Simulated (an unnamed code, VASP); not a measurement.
Rb2Os in VASP and in the unnamed code

The input INCAR:

```
SYSTEM = Rb2Os
PREC     = Accurate       ! precision mode
ENCUT    = 520            ! plane-wave cutoff, eV
EDIFF    = 1E-6           ! SCF threshold, eV
ISMEAR   = 0              ! smearing method
SIGMA    = 0.1            ! smearing width, eV
LREAL    = .False.        ! projectors in reciprocal space
LASPH    = .True.         ! aspherical terms in the spheres
NELM     = 100            ! most SCF steps
ALGO     = Normal         ! electronic algorithm
ISIF     = 2              ! what is computed and relaxed
LWAVE    = .False.        ! write WAVECAR
LCHARG   = .False.        ! write CHGCAR
GGA      = PE             ! functional
NBANDS   = 20             ! bands
```

The input KPOINTS:

```
regular mesh
0
Gamma
  6 6 6
  0 0 0
```

Contents of POSCAR:

```
Rb2Os
1.0
   -2.1087239024      2.1087239024      5.1729633230
    2.1087239024     -2.1087239024      5.1729633230
    2.1087239024      2.1087239024     -5.1729633230
Rb Os
2 1
Direct
    0.6650000000      0.6650000000      0.0000000000
    0.3350000000      0.3350000000      0.0000000000
    0.0000000000      0.0000000000      0.0000000000
```

Input for the unnamed code:

```yaml
crystal:
  lattice:
    - [-2.1087239024, 2.1087239024, 5.172963323]
    - [2.1087239024, -2.1087239024, 5.172963323]
    - [2.1087239024, 2.1087239024, -5.172963323]
  atoms:
    - { symbol: Rb, position: [0.665, 0.665, 0.0] }
    - { symbol: Rb, position: [0.335, 0.335, 0.0] }
    - { symbol: Os, position: [0.0, 0.0, 0.0] }
basis:
  ecutwfc: 420
kpoints:
  mp_grid: { grid: [6, 6, 6] }
hamiltonian:
  xc: pbe
scf:
  occupations: { method: gaussian, width: 0.1 }
  lower_state_search: "off"
output:
  forces: true
  stress: true
  eigenvalues: true
```

Alike in both runs: task single point; functional PBE; k mesh 6 × 6 × 6; occupations gaussian, width 0.1 eV; no spin polarisation.

|  | VASP | unnamed code |
| --- | --- | --- |
| version | VASP 6.6.1 | unnamed code |
| potentials or method | VASP PAW PBE potentials, release 64 (Rb_sv, Os) | scalar-relativistic, plane waves, PAW |
| plane-wave cutoff (eV) | 520 | 420 |
| valence electrons in the cell | 26 | 34 |

```tsv
	VASP	unnamed code	unnamed code less VASP
gap on the k mesh at the Fermi level (eV)	none	none	-
pressure (GPa)	2.8	2.7	-0.07
traceless stress, the component that is largest in VASP (GPa)	1.34	1.33	-0.003
rms of the force components (eV/Å)	0.121	0.120	-0.0016
```

Atom by atom the forces differ by 0.002 eV/Å (rms over components). A gap of «none» marks a metal or a gap that the smearing closes. The functional is the same, so the differences come from potentials, cutoffs and numerics. VASP's potentials hold 26 valence electrons a cell and the unnamed code's 34, so a difference there can come from the potentials and not from the codes.

Neither program's run includes spin-orbit coupling.

Run times:

- unnamed code: 3 s of wall time on 1 thread of an Intel Xeon 6975P-C (Granite Rapids), started by `dft run input.yaml --threads 1 --pin off --max-ram 2560MiB --backend cpu --events-out ev --progress --plain --runs-dir out`.

Each time is that of a single run on a shared host, so it is rough. A time includes anything else that the run computed. The unnamed code was a development build.
